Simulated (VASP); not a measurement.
# TiN (Fm-3m) in VASP: notebook

Runs on TiN. Level: r2SCAN. Tasks: single point.

Everything below comes from runs of VASP 6.6.1. Logs are shortened: lines on timing, memory, paths and dates and some standing lists are left out, and cuts for length are marked.

## 1. The cell of the first run

It takes space group Fm-3m (No. 225, cubic). Conventional cell: a = 4.233 Å, b = 4.233 Å, c = 4.233 Å, α = 90.00°, β = 90.00°, γ = 90.00°. Within 2.8 Å of Ti (site symmetry m-3m) lie 6 N at 2.12 Å. N (site symmetry m-3m) has 6 Ti at 2.12 Å within 2.8 Å.

## 2. Single point, r2SCAN, collinear spin

Input file POSCAR:

```
TiN
1.0
    0.0000000000      2.1162573850      2.1162573850
    2.1162573850      0.0000000000      2.1162573850
    2.1162573850      2.1162573850      0.0000000000
Ti N
1 1
Direct
    0.5000000000      0.5000000000      0.5000000000
    0.0000000000      0.0000000000      0.0000000000
```

Input file INCAR.step1:

```
SYSTEM = TiN
PREC = Accurate ; ENCUT = 520
ISMEAR = 1 ; SIGMA = 0.025
LREAL = .FALSE. ; LASPH = .TRUE.
NELM = 150 ; ISPIN = 2
MAGMOM = 1 0 ; LMAXMIX = 4
NBANDS = 20 ; GGA = PE
ALGO = Normal ; EDIFF = 1E-4
LWAVE = .TRUE. ; LCHARG = .FALSE.
```

Input file INCAR.step2:

```
SYSTEM = TiN
PREC = Accurate ; ENCUT = 520
EDIFF = 1E-6 ; ISMEAR = 1
SIGMA = 0.025 ; LREAL = .FALSE.
LASPH = .TRUE. ; NELM = 150
ALGO = Normal ; ISIF = 2
LWAVE = .FALSE. ; LCHARG = .TRUE.
ISPIN = 2 ; MAGMOM = 1 0
LORBIT = 11 ; LMAXMIX = 4
METAGGA = R2SCAN ; LMIXTAU = .TRUE.
LELF = .TRUE. ; LVHAR = .TRUE.
NBANDS = 20 ; ISTART = 1
```

Input file KPOINTS:

```
Automatic mesh
0
G
  14 14 14
  0 0 0
```

Potentials or basis: VASP PAW PBE potentials, release 64 (Ti_sv, N).

The run is started by

```
> cat potpaw_PBE.64/Ti_sv/POTCAR potpaw_PBE.64/N/POTCAR > POTCAR
> cp INCAR.step1 INCAR
> mpirun -np 1 vasp_std > vasp.out
> cp INCAR.step2 INCAR
> mpirun -np 1 vasp_std > vasp.out
```

OUTCAR:

```text
SYSTEM = TiN
   PREC = Accurate
   ENCUT = 520
   EDIFF = 1E-6
   ISMEAR = 1
   LREAL = .FALSE.
   LASPH = .TRUE.
   NELM = 150
   ISIF = 2
   ISPIN = 2
   LORBIT = 11
   METAGGA = R2SCAN
   ISTART = 1

 ion  position               nearest neighbor table
   1  0.500  0.500  0.500-   2 2.12   2 2.12   2 2.12   2 2.12   2 2.12   2 2.12
   2  0.000  0.000  0.000-   1 2.12   1 2.12   1 2.12   1 2.12   1 2.12   1 2.12

  LATTYP: Found a face centered cubic cell.
 ALAT       =     4.2325147700

  Lattice vectors:

 A1 = (   0.0000000000,   2.1162573850,   2.1162573850)
 A2 = (   2.1162573850,   0.0000000000,   2.1162573850)
 A3 = (   2.1162573850,   2.1162573850,   0.0000000000)

Analysis of symmetry for initial positions (statically):
=====================================================================
 Subroutine PRICEL returns:
 Original cell was already a primitive cell.

 Routine SETGRP: Setting up the symmetry group for a
 face centered cubic supercell.

 Subroutine GETGRP returns: Found 48 space group operations
 (whereof 48 operations were pure point group operations)
 out of a pool of 48 trial point group operations.

The static configuration has the point symmetry O_h .

Analysis of symmetry for dynamics (positions and initial velocities):
=====================================================================
 Subroutine PRICEL returns:
 Original cell was already a primitive cell.

 Routine SETGRP: Setting up the symmetry group for a
 face centered cubic supercell.

 Subroutine GETGRP returns: Found 48 space group operations
 (whereof 48 operations were pure point group operations)
 out of a pool of 48 trial point group operations.

The dynamic configuration has the point symmetry O_h .

Analysis of structural, dynamic, and magnetic symmetry:
=====================================================================
 Subroutine PRICEL returns:
 Original cell was already a primitive cell.

 Routine SETGRP: Setting up the symmetry group for a
 face centered cubic supercell.

 Subroutine GETGRP returns: Found 48 space group operations
 (whereof 48 operations were pure point group operations)
 out of a pool of 48 trial point group operations.

The overall configuration has the point symmetry O_h .

 Subroutine INISYM returns: Found 48 space group operations
 (whereof 48 operations are pure point group operations),
 and found     1 'primitive' translations

----------------------------------------------------------------------------------------

                                     Primitive cell

  volume of cell :      18.9555

  direct lattice vectors                    reciprocal lattice vectors
     0.000000000  2.116257385  2.116257385    -0.236266157  0.236266157  0.236266157
     2.116257385  0.000000000  2.116257385     0.236266157 -0.236266157  0.236266157
     2.116257385  2.116257385  0.000000000     0.236266157  0.236266157 -0.236266157

  length of vectors
     2.992839895  2.992839895  2.992839895     0.409224988  0.409224988  0.409224988

  position of ions in fractional coordinates (direct lattice)
     0.500000000  0.500000000  0.500000000
     0.000000000  0.000000000  0.000000000

  ion indices of the primitive-cell ions
   primitive index   ion index
                 1           1
                 2           2

----------------------------------------------------------------------------------------

 KPOINTS: Automatic mesh

Automatic generation of k-mesh.
 Grid dimensions read from file:
 generate k-points for:   14   14   14

 Generating k-lattice:

  Cartesian coordinates                     Fractional coordinates (reciprocal lattice)
    -0.016876154  0.016876154  0.016876154     0.071428571  0.000000000  0.000000000
     0.016876154 -0.016876154  0.016876154     0.000000000  0.071428571  0.000000000
     0.016876154  0.016876154 -0.016876154     0.000000000  0.000000000  0.071428571

  Length of vectors
     0.029230356  0.029230356  0.029230356

  Shift w.r.t. Gamma in fractional coordinates (k-lattice)
     0.000000000  0.000000000  0.000000000

 Subroutine IBZKPT returns following result:
 ===========================================

 Found    104 irreducible k-points:

 Following reciprocal coordinates:
            Coordinates               Weight
  0.000000  0.000000  0.000000      1.000000
  0.071429  0.000000  0.000000      8.000000
  0.142857  0.000000  0.000000      8.000000
  0.214286  0.000000  0.000000      8.000000
  0.285714  0.000000  0.000000      8.000000
  0.357143  0.000000  0.000000      8.000000
[... 16 lines left out ...]
  0.214286  0.142857  0.000000     24.000000
  0.285714  0.142857  0.000000     24.000000
 [... further k-points ...]
   k-points           NKPTS =    104   k-points in BZ     NKDIM =    104   number of bands    NBANDS=     20
   number of dos      NEDOS =    301   number of ions     NIONS =      2
   total plane-waves  NPLWV =  13824
   dimension x,y,z NGX =    24 NGY =   24 NGZ =   24
   dimension x,y,z NGXF=    48 NGYF=   48 NGZF=   48
   ions per type =               1   1
   NGX,Y,Z   is equivalent  to a cutoff of  13.33, 13.33, 13.33 a.u.
   NGXF,Y,Z  is equivalent  to a cutoff of  26.66, 26.66, 26.66 a.u.
 SYSTEM =  TiN
   PREC   = accura    normal or accurate (medium, high low for compatibility)
   ISTART =      1    job   : 0-new  1-cont  2-samecut
   ICHARG =      0    charge: 1-file 2-atom 10-const
   ISPIN  =      2    spin polarized calculation?
   LNONCOLLINEAR =      F non collinear calculations
   LSORBIT =      F    spin-orbit coupling
   LASPH  =      T    aspherical Exc in radial PAW
   ENCUT  =  520.0 eV  38.22 Ry    6.18 a.u.   5.56  5.56  5.56*2*pi/ulx,y,z
   NELM   =    150;   NELMIN=  2; NELMDL=  0     # of ELM steps
   EDIFF  = 0.1E-05   stopping-criterion for ELM
   LREAL  =      F    real-space projection
   EDIFFG = 0.1E-04   stopping-criterion for IOM
   NSW    =      0    number of steps for IOM
   IBRION =     -1    ionic relax: 0-MD 1-quasi-New 2-CG
   NFREE  =      0    steps in history (QN), initial steepest desc. (CG)
   ISIF   =      2    stress and relaxation
   ISYM   =      2    0-nonsym 1-usesym 2-fastsym
   POTIM  = 0.5000    time-step for ionic-motion
   TEBEG  =    0.0;   TEEND  =   0.0 temperature during run
   PSTRESS=    0.0 pullay stress
   NELECT =      17.0000    total number of electrons
   NUPDOWN=      -1.0000    fix difference up-down
   EMIN   =  10.00;   EMAX   =-10.00  energy-range for DOS
   EFERMI =   0.00;   METHOD = LEGACY
   ISMEAR =     1;   SIGMA  =   0.03  broadening in eV -4-tet -1-fermi 0-gaus
   EFERMI_NEDOS =   21; number of points for ismear=-14 and -15
   IALGO  =     38    algorithm
   IMIX   =      4    mixing-type and parameters
     AMIX     =   0.40;   BMIX     =  1.00
     AMIX_MAG =   1.60;   BMIX_MAG =  1.00
  volume/ion in A,a.u.               =       9.48        63.96
  Fermi-wavevector in a.u.,A,eV,Ry     =   1.578747  2.983400 33.911751  2.492443
  Thomas-Fermi vector in A             =   2.679231
   LORBIT       =     11    0 simple, 1 ext, 2 COOP (PROOUT), +10 PAW based schemes
   METAGGA = R2SCAN    functional components
   LHFCALC =     F    Hartree Fock is set to
   AEXX    =    0.0000 exact exchange contribution
   IVDW    =     0    specifies the selected vdW correction
   LEPSILON=     F    determine dielectric tensor
   LRPA    =     F    only Hartree local field effects (RPA)
 spin polarized calculation
 Methfessel and Paxton  Order N= 1 SIGMA  =   0.03
  energy-cutoff  :      520.00
  volume of cell :       18.96
 maximum number of plane-waves:       533
 NGX is ok and might be reduce to    24

 number of electron      17.0000001 magnetization      -0.0041446

 Free energy of the ion-electron system (eV)
  ---------------------------------------------------
  ext. energy  EPLUGINS =         0.00000000
  ---------------------------------------------------
  free energy    TOTEN  =       -26.01122274 eV

  energy without entropy =      -26.01113898  energy(sigma->0) =      -26.01119482

 E-fermi :  11.7499     XC(G=0): -13.9169

 val. band max:       11.7465600483   @ k =   0.2857   0.0714   0.0000
 cond. band min:      11.7503169283   @ k =  -0.0714   0.0714   0.0000
 fundamental gap:      0.0037568800
 Fermi energy:        11.7499225212

 spin component 1

 k-point     1 :       0.0000    0.0000    0.0000
  band No.  band energies     occupation
      1     -48.6148      1.00000
      2     -23.5470      1.00000
      3     -23.5469      1.00000
      4     -23.5469      1.00000
      5      -6.5589      1.00000
      6       9.3484      1.00000
[... 12 lines left out ...]
     19      39.7608      0.00000
     20      39.7608      0.00000

 k-point     2 :       0.0714    0.0000    0.0000
  band No.  band energies     occupation
      1     -48.6099      1.00000
      2     -23.5822      1.00000
      3     -23.5497      1.00000
      4     -23.5497      1.00000
      5      -6.4579      1.00000
      6       8.7986      1.00000
[... 12 lines left out ...]
     19      38.3922      0.00000
     20      38.3922      0.00000
[... 465 lines left out ...]
      3     -23.6056      1.00000
      4     -23.5982      1.00000
      5      -5.8000      1.00000
      6       6.0592      1.00000
[... 12 lines left out ...]
     19      34.5851      0.00000
     20      39.2589      0.00000

 k-point    24 :       0.2857    0.1429    0.0000
  band No.  band energies     occupation
      1     -48.5550      1.00000
      2     -23.8787      1.00000
      3     -23.6221      1.00000
      4     -23.6104      1.00000
      5      -5.4154      1.00000
      6       5.3647      1.00000
[... 12 lines left out ...]
     19      35.5074      0.00000
     20      38.9981      0.00000

 [... further k-points ...]

 spin component 2

 k-point     1 :       0.0000    0.0000    0.0000
  band No.  band energies     occupation
      1     -48.6192      1.00000
      2     -23.5514      1.00000
      3     -23.5513      1.00000
      4     -23.5513      1.00000
      5      -6.5597      1.00000
      6       9.3481      1.00000
[... 12 lines left out ...]
     19      39.7589      0.00000
     20      39.7589      0.00000

 k-point     2 :       0.0714    0.0000    0.0000
  band No.  band energies     occupation
      1     -48.6142      1.00000
      2     -23.5866      1.00000
      3     -23.5541      1.00000
      4     -23.5541      1.00000
      5      -6.4587      1.00000
      6       8.7977      1.00000
[... 12 lines left out ...]
     19      38.3897      0.00000
     20      38.3897      0.00000
[... 465 lines left out ...]
      3     -23.6099      1.00000
      4     -23.6026      1.00000
      5      -5.8007      1.00000
      6       6.0583      1.00000
[... 12 lines left out ...]
     19      34.5827      0.00000
     20      39.2568      0.00000

 k-point    24 :       0.2857    0.1429    0.0000
  band No.  band energies     occupation
      1     -48.5594      1.00000
      2     -23.8831      1.00000
      3     -23.6265      1.00000
      4     -23.6148      1.00000
      5      -5.4161      1.00000
      6       5.3636      1.00000
[... 12 lines left out ...]
     19      35.5049      0.00000
     20      38.9959      0.00000

 [... further k-points ...]

------------------------ aborting loop because EDIFF is reached ----------------------------------------

  FORCE on cell =-STRESS in cart. coord.  units (eV):
  Direction    XX          YY          ZZ          XY          YZ          ZX
  --------------------------------------------------------------------------------------
  -------------------------------------------------------------------------------------
  Total        0.1894487      0.1894487      0.1894487      0.0000000     -0.0000000      0.0000000
  in kB       16.0127777     16.0127777     16.0127777      0.0000000     -0.0000000      0.0000000
  external PRESSURE =      16.0127777 kB  Pullay stress =       0.0000000 kB

 VOLUME and BASIS-vectors are now :
 -----------------------------------------------------------------------------
  energy-cutoff  :      520.00
  volume of cell :       18.96
      direct lattice vectors                 reciprocal lattice vectors
     0.000000000  2.116257385  2.116257385    -0.236266157  0.236266157  0.236266157
     2.116257385  0.000000000  2.116257385     0.236266157 -0.236266157  0.236266157
     2.116257385  2.116257385  0.000000000     0.236266157  0.236266157 -0.236266157

 POSITION                                       TOTAL-FORCE (eV/Angst)
 -----------------------------------------------------------------------------------
      2.11626      2.11626      2.11626        -0.000000      0.000000     -0.000000
      0.00000      0.00000      0.00000         0.000000     -0.000000      0.000000
 -----------------------------------------------------------------------------------
    total drift:                                0.000000     -0.000000      0.000000

  FREE ENERGIE OF THE ION-ELECTRON SYSTEM (eV)
  ---------------------------------------------------
  free  energy   TOTEN  =       -26.0112227374 eV

  energy  without entropy=      -26.0111389790  energy(sigma->0) =      -26.01119482

 total charge

# of ion       s       p       d       tot
------------------------------------------
    1        2.181   6.233   1.941  10.355
    2        1.256   2.546   0.000   3.802
--------------------------------------------------
tot          3.437   8.779   1.941  14.157

 magnetization (x)

# of ion       s       p       d       tot
------------------------------------------
    1       -0.000  -0.000  -0.004  -0.004
    2       -0.000  -0.000   0.000  -0.000
--------------------------------------------------
tot         -0.000  -0.000  -0.004  -0.004
```

It took 3.9 min on 1 thread of Intel Xeon Platinum 8488C (Sapphire Rapids), shared host; peak memory 0.2 GiB.

Results:

- Free energy: -26.0112 eV
- Pressure: 1.6 GPa
- Net moment: 0.00 μB per cell
- Valence electrons inside the program's atomic spheres: Ti 10.36; N 3.80

Caveat: the PAW data sets were made with another functional, which shifts forces and pressure a little.

(Part 1 of 2 ends here.)
